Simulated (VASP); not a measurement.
# Be (P6_3/mmc) in VASP: a series of runs, part 2 of 3

VASP 6.6.1. Earlier steps stand in the parts before.

## (3) Single point, PBEsol

This run uses another cell than the first one, of 5.27 Å³/atom.

The input, INCAR:

```
PREC = Accurate ; ENCUT = 520
EDIFF = 1E-6 ; ISMEAR = -1
SIGMA = 0.1 ; LREAL = False
LASPH = True ; NELM = 60
ALGO = Fast ; ISIF = 2
LWAVE = False ; LCHARG = True
GGA = PS ; LELF = True
LVHAR = True ; NBANDS = 9
```

The input, KPOINTS:

```
Automatic mesh
0
Gamma
  24 24 14
```

The input, POSCAR:

```
Be
1.0
    1.9668242815      0.0000000000      0.0000000000
   -0.9834121407      1.7033197925      0.0000000000
    0.0000000000      0.0000000000      3.1449118879
Be
2
Direct
    0.3333333333      0.6666666667      0.2500000000
    0.6666666667      0.3333333333      0.7500000000
```

Potentials or basis: VASP PAW PBE potentials, release 64 (Be).

The run is started by

```
cat potpaw_PBE.64/Be/POTCAR > POTCAR
mpirun -np 1 vasp_std > vasp.out
```

OUTCAR:

```text
PREC = Accurate
   ENCUT = 520
   EDIFF = 1E-6
   ISMEAR = -1
   LREAL = False
   LASPH = True
   NELM = 60
   ISIF = 2
   GGA = PS

 ion  position               nearest neighbor table
   1  0.333  0.667  0.250-   2 1.94   2 1.94   2 1.94   2 1.94   2 1.94   2 1.94
   2  0.667  0.333  0.750-   1 1.94   1 1.94   1 1.94   1 1.94   1 1.94   1 1.94

  LATTYP: Found a hexagonal cell.
 ALAT       =     1.9668242815
 C/A-ratio  =     1.5989795924

  Lattice vectors:

 A1 = (   1.9668242815,   0.0000000000,   0.0000000000)
 A2 = (  -0.9834121407,   1.7033197925,   0.0000000000)
 A3 = (   0.0000000000,   0.0000000000,   3.1449118879)

Analysis of symmetry for initial positions (statically):
=====================================================================
 Subroutine PRICEL returns:
 Original cell was already a primitive cell.

 Routine SETGRP: Setting up the symmetry group for a
 hexagonal supercell.

 Subroutine GETGRP returns: Found 24 space group operations
 (whereof 12 operations were pure point group operations)
 out of a pool of 24 trial point group operations.

The static configuration has the point symmetry D_3d.
 The point group associated with its full space group is D_6h.

Analysis of symmetry for dynamics (positions and initial velocities):
=====================================================================
 Subroutine PRICEL returns:
 Original cell was already a primitive cell.

 Routine SETGRP: Setting up the symmetry group for a
 hexagonal supercell.

 Subroutine GETGRP returns: Found 24 space group operations
 (whereof 12 operations were pure point group operations)
 out of a pool of 24 trial point group operations.

The dynamic configuration has the point symmetry D_3d.
 The point group associated with its full space group is D_6h.

[... 119 lines left out ...]
  volume/ion in A,a.u.               =       5.27        35.55
  Fermi-wavevector in a.u.,A,eV,Ry     =   1.185418  2.240115 19.119113  1.405215
  Thomas-Fermi vector in A             =   2.321612
   LORBIT       =      0    0 simple, 1 ext, 2 COOP (PROOUT), +10 PAW based schemes
   GGA     = PS    functional components
   LHFCALC =     F    Hartree Fock is set to
   AEXX    =    0.0000 exact exchange contribution
   IVDW    =     0    specifies the selected vdW correction
   LEPSILON=     F    determine dielectric tensor
   LRPA    =     F    only Hartree local field effects (RPA)
 non-spin polarized calculation
 RMM-DIIS sequential band-by-band and
  energy-cutoff  :      520.00
  volume of cell :       10.54
 maximum number of plane-waves:       300
 NGX is ok and might be reduce to    16

 number of electron       4.0000000 magnetization

 Free energy of the ion-electron system (eV)
  ---------------------------------------------------
  ext. energy  EPLUGINS =         0.00000000
  ---------------------------------------------------
  free energy    TOTEN  =        -6.83972687 eV

  energy without entropy =       -6.83504007  energy(sigma->0) =       -6.83738347

 E-fermi :  10.8162     XC(G=0): -12.0243

 val. band max:       10.8125427008   @ k =   0.3333   0.0417   0.0000
 cond. band min:      10.8310641958   @ k =   0.2500   0.2083   0.0714
 fundamental gap:      0.0185214950
 Fermi energy:        10.8161670505

 k-point     1 :       0.0000    0.0000    0.0000
  band No.  band energies     occupation
      1      -2.7357      2.00000
      2       4.4925      2.00000
      3      13.4398      0.00000
      4      33.1219      0.00000
      5      33.1219      0.00000
      6      36.7718      0.00000
      7      36.7718      0.00000
      8      39.1983      0.00000
      9      45.9339      0.00000
[... 265 lines left out ...]
 k-point    24 :       0.4583    0.0417    0.0000
  band No.  band energies     occupation
      1       4.0831      2.00000
      2       7.5757      2.00000
      3      15.3173      0.00000
      4      19.2477      0.00000
      5      20.5527      0.00000
      6      22.1956      0.00000
      7      26.3078      0.00000
      8      34.0080      0.00000
      9      39.4106      0.00000

 [... further k-points ...]

------------------------ aborting loop because EDIFF is reached ----------------------------------------

  FORCE on cell =-STRESS in cart. coord.  units (eV):
  Direction    XX          YY          ZZ          XY          YZ          ZX
  --------------------------------------------------------------------------------------
  -------------------------------------------------------------------------------------
  Total        6.2918999      6.2918999      6.2991468      0.0000000     -0.0000000      0.0000000
  in kB      956.8021621    956.8021621    957.9042015      0.0000000     -0.0000000      0.0000000
  external PRESSURE =     957.1695086 kB  Pullay stress =       0.0000000 kB

 VOLUME and BASIS-vectors are now :
 -----------------------------------------------------------------------------
  energy-cutoff  :      520.00
  volume of cell :       10.54
      direct lattice vectors                 reciprocal lattice vectors
     1.966824282  0.000000000  0.000000000     0.508433829  0.293544408  0.000000000
    -0.983412141  1.703319793  0.000000000     0.000000000  0.587088816  0.000000000
     0.000000000  0.000000000  3.144911888     0.000000000  0.000000000  0.317973932

 POSITION                                       TOTAL-FORCE (eV/Angst)
 -----------------------------------------------------------------------------------
     -0.00000      1.13555      0.78623        -0.000000     -0.000000      0.000000
      0.98341      0.56777      2.35868         0.000000      0.000000      0.000000
 -----------------------------------------------------------------------------------
    total drift:                                0.000000     -0.000000      0.000000

  FREE ENERGIE OF THE ION-ELECTRON SYSTEM (eV)
  ---------------------------------------------------
  free  energy   TOTEN  =        -6.8397268696 eV

  energy  without entropy=       -6.8350400746  energy(sigma->0) =       -6.83738347
```

stdout:

```text
POSCAR found type information on POSCAR Be
 POSCAR found :  1 types and       2 ions
 scaLAPACK will be used
 -----------------------------------------------------------------------------
|                                                                             |
|                                                                             |
|     You enforced a specific xc type in the INCAR file but a different       |
|     I HOPE YOU KNOW WHAT YOU ARE DOING!                                     |
|                                                                             |
 -----------------------------------------------------------------------------

 LDA part: xc-table for (Slater+PW92), standard interpolation
 POSCAR, INCAR and KPOINTS ok, starting setup
 FFT: planning ... GRIDC
 FFT: planning ... GRID_SOFT
 FFT: planning ... GRID
 WAVECAR not read
 entering main loop
```

Wall time 20 s (1 thread of Intel Xeon 8481C, shared host); peak memory 0.15 GiB.

Results:

```
Free energy            : -6.8397 eV
Pressure               : 95.7 GPa
Band gap on the k mesh : zero (bands 2 and 3 overlap by 2.58 eV)
```

Levels at points of the mesh, in eV from the Fermi level:
```csv
k point,band 1,band 2,band 3,band 4,band 5,band 6
"(0.00, 0.00, 0.00)",-13.55,-6.32,2.62,22.31,22.31,25.96
"(0.50, 0.00, 0.00)",-6.66,-3.43,4.71,8.06,9.84,13.02
"(0.00, 0.00, 0.50)",-11.20,-11.20,14.04,14.04,24.54,24.54
"(0.50, 0.00, 0.50)",-4.99,-4.99,3.24,3.24,16.46,16.46
```

Caveat: the cell stands under pressure; the PAW data sets were made with another functional, which shifts forces and pressure a little.

## (4) Relaxation of cell and atoms, PBEsol, target pressure 47.9 GPa, at which the enthalpy is minimised

The input, INCAR:

```
SYSTEM = Be
  ALGO = Normal
  EDIFF = 1E-6
  EDIFFG = -0.002
  ENCUT = 600
  GGA = PS
  IBRION = 2
  ISIF = 3
  ISMEAR = -1
  LASPH = .TRUE.
  LCHARG = .FALSE.
  LREAL = .FALSE.
  LWAVE = .FALSE.
  NELM = 60
  NSW = 80
  PREC = Accurate
  PSTRESS = 479.0
  SIGMA = 0.1
```

The input, KPOINTS:

```
k-points
0
G
  24 24 12
  0 0 0
```

The input, POSCAR:

```
Be
1.0
    2.0665432161      0.0000000000      0.0000000000
   -1.0332716081      1.7896789232      0.0000000000
    0.0000000000      0.0000000000      3.2860569141
Be
2
Direct
    0.3333333333      0.6666666667      0.2500000000
    0.6666666667      0.3333333333      0.7500000000
```

Potentials or basis: VASP PAW PBE potentials, release 64 (Be).

The run is started by

```
cat potpaw_PBE.64/Be/POTCAR > POTCAR
mpirun -np 1 vasp_std > vasp.out
```

OUTCAR:

```text
SYSTEM = Be
   EDIFF = 1E-6
   EDIFFG = -0.002
   ENCUT = 600
   GGA = PS
   IBRION = 2
   ISIF = 3
   ISMEAR = -1
   LASPH = .TRUE.
   LREAL = .FALSE.
   NELM = 60
   NSW = 80
   PREC = Accurate
   PSTRESS = 479.0

 ion  position               nearest neighbor table
   1  0.333  0.667  0.250-   2 2.03   2 2.03   2 2.03   2 2.03   2 2.03   2 2.03
   2  0.667  0.333  0.750-   1 2.03   1 2.03   1 2.03   1 2.03   1 2.03   1 2.03

  LATTYP: Found a hexagonal cell.
 ALAT       =     2.0665432161
 C/A-ratio  =     1.5901225237

  Lattice vectors:

 A1 = (   2.0665432161,   0.0000000000,   0.0000000000)
 A2 = (  -1.0332716081,   1.7896789232,   0.0000000000)
 A3 = (   0.0000000000,   0.0000000000,   3.2860569141)

Analysis of symmetry for initial positions (statically):
[... 259 lines left out ...]

  energy without entropy =       -7.55290535  energy(sigma->0) =       -7.55545944

 E-fermi :   9.3246     XC(G=0): -11.4961

 val. band max:        9.3058275194   @ k =   0.3333   0.2917   0.0833
 cond. band min:       9.3578903667   @ k =   0.3333   0.2917   0.0000
 fundamental gap:      0.0520628473
 Fermi energy:         9.3245887454

 k-point     1 :       0.0000    0.0000    0.0000
  band No.  band energies     occupation
      1      -3.4391      2.00000
      2       3.7360      2.00000
      3      11.3118      0.00000
      4      29.1639      0.00000
      5      29.1639      0.00000
      6      32.5043      0.00000
[... 199 lines left out ...]
 k-point    24 :       0.4583    0.0417    0.0000
  band No.  band energies     occupation
      1       3.2199      2.00000
      2       6.2028      2.00000
      3      13.4387      0.00000
      4      17.1027      0.00000
      5      17.8404      0.00000
      6      19.5476      0.00000

 [... further k-points ...]

------------------------ aborting loop because EDIFF is reached ----------------------------------------

  FORCE on cell =-STRESS in cart. coord.  units (eV):
  Direction    XX          YY          ZZ          XY          YZ          ZX
  --------------------------------------------------------------------------------------
  -------------------------------------------------------------------------------------
  Total        3.6415586      3.6415586      3.6465895     -0.0000000      0.0000000      0.0000000
  in kB      478.6865897    478.6865897    479.3478961     -0.0000000      0.0000000      0.0000000
  external PRESSURE =      -0.0929748 kB  Pullay stress =     479.0000000 kB
[... 21 lines left out ...]
  energy  without entropy=       -7.5529053510  energy(sigma->0) =       -7.55545944

  enthalpy is  TOTEN    =        -3.9140706612 eV   P V=        3.6439428771

 reached required accuracy - stopping structural energy minimisation
```

CONTCAR:

```text
Be
   1.00000000000000
     2.0680850440790377   -0.0000000000034883    0.0000000000000000
    -1.0340425220925771    1.7910141854045991    0.0000000000000000
     0.0000000000000000    0.0000000000000000    3.2906311895548472
  Be
     2
Direct
     0.3333333332999970    0.6666666667000030    0.2500000000000000
     0.6666666667000030    0.3333333332999970    0.7500000000000000

  0.00000000E+00  0.00000000E+00  0.00000000E+00
  0.00000000E+00  0.00000000E+00  0.00000000E+00
```

Wall time 28 s (1 thread of Intel Xeon 8481C, shared host); peak memory 0.15 GiB.

What came out:

```
Free energy                                                : -7.5580 eV
Relaxed volume                                             : 6.09 Å³/atom
Relaxed cell                                               : a = 2.068 Å, b = 2.068 Å, c = 3.291 Å, α = 90.00°, β = 90.00°, γ = 120.00°
Space group after relaxing (to 0.1 Å)                      : P6_3/mmc (No. 194)
Energy change on relaxing (the run minimises the enthalpy) : -5.3 meV/atom
Ionic steps                                                : 3
Pressure after relaxing                                    : 47.9 GPa
Band gap on the k mesh                                     : zero (bands 2 and 3 overlap by 2.36 eV)
```

Step by step:
```tsv
step	energy change (eV)	largest force (eV/Å)	pressure (GPa)	volume (Å³)
1	0.0000	0.0000	48.67	12.15
2	-0.0155	0.0000	47.52	12.20
3	-0.0106	0.0000	47.89	12.19
```

Final structure:
```yaml
crystal:
  lattice:
    - [2.06809, 0.00000, 0.00000]
    - [-1.03404, 1.79101, 0.00000]
    - [0.00000, 0.00000, 3.29063]
  atoms:
    - { symbol: Be, position: [0.33333, 0.66667, 0.25000] }
    - { symbol: Be, position: [0.66667, 0.33333, 0.75000] }
```

Caveat: the cell is relaxed towards a set pressure, so the run minimises the enthalpy, not the energy; the PAW data sets were made with another functional, which shifts forces and pressure a little.

## (5) Relaxation of cell and atoms, PBEsol, target pressure 94.7 GPa, at which the enthalpy is minimised

This run uses another cell than the first one, of 5.27 Å³/atom.

The input, INCAR:

```
SYSTEM = Be
  PREC = Accurate
  ENCUT = 600
  EDIFF = 1E-7
  ISMEAR = -1
  SIGMA = 0.1
  LREAL = .False.
  LASPH = .True.
  NELM = 60
  ALGO = Normal
  ISIF = 3
  LWAVE = .False.
  LCHARG = .False.
  GGA = PS
  IBRION = 2
  NSW = 80
  EDIFFG = -0.002
  PSTRESS = 947.0
```

The input, KPOINTS:

```
Automatic mesh
0
Gamma
  24 24 14
  0 0 0
```

The input, POSCAR:

```
Be
1.0
    1.9685479459      0.0000000000      0.0000000000
   -0.9842739729      1.7048125297      0.0000000000
    0.0000000000      0.0000000000      3.1389202996
Be
2
Direct
    0.3333333333      0.6666666667      0.2500000000
    0.6666666667      0.3333333333      0.7500000000
```

The run is started by

```
cat potpaw_PBE.64/Be/POTCAR > POTCAR
mpirun -np 1 vasp_std > vasp.out
```

Run time: 27 s. Hardware: 1 thread of Intel Xeon 8481C, shared host; peak memory 0.14 GiB.

It converged, with:

* Free energy: -6.8560 eV
* Relaxed volume: 5.28 Å³/atom
* Relaxed cell: a = 1.968 Å, b = 1.968 Å, c = 3.148 Å, α = 90.00°, β = 90.00°, γ = 120.00°
* Space group after relaxing (to 0.1 Å): P6_3/mmc (No. 194)
* Energy change on relaxing (the run minimises the enthalpy): -8.7 meV/atom
* Ionic steps: 6
* Pressure after relaxing: 94.7 GPa
* Band gap on the k mesh: zero (bands 2 and 3 overlap by 2.57 eV)

Step by step:
```tsv
step	energy change (eV)	largest force (eV/Å)	pressure (GPa)	volume (Å³)
1	0.0000	0.0000	95.82	10.53
2	-0.0333	0.0000	93.66	10.59
3	-0.0204	0.0000	94.50	10.57
4	-0.0208	0.0000	94.48	10.57
5	-0.0161	0.0000	94.76	10.56
6	-0.0173	0.0000	94.68	10.56
```

Final structure:
```xyz
2
Lattice="1.9685 0.0000 0.0000 -0.9842 1.7047 0.0000 0.0000 0.0000 3.1478" Properties=species:S:1:pos:R:3 pbc="T T T"
Be    0.0000    1.1365    0.7870
Be    0.9842    0.5682    2.3609
```

Levels at points of the mesh, in eV from the Fermi level:
```
           k point  band 1  band 2  band 3  band 4  band 5  band 6
(0.00, 0.00, 0.00)  -13.54   -6.31    2.61   22.26   22.26   25.91
(0.50, 0.00, 0.00)   -6.65   -3.43    4.70    8.05    9.81   13.00
(0.00, 0.00, 0.50)  -11.19  -11.19   14.01   14.01   24.50   24.50
(0.50, 0.00, 0.50)   -4.98   -4.98    3.22    3.22   16.43   16.43
```

Caveat: the cell is relaxed towards a set pressure, so the run minimises the enthalpy, not the energy; the PAW data sets were made with another functional, which shifts forces and pressure a little.

(Continued in part 3 of 3.)

The gap in the log of VASP goes by the Fermi energy; the results here count the filled bands.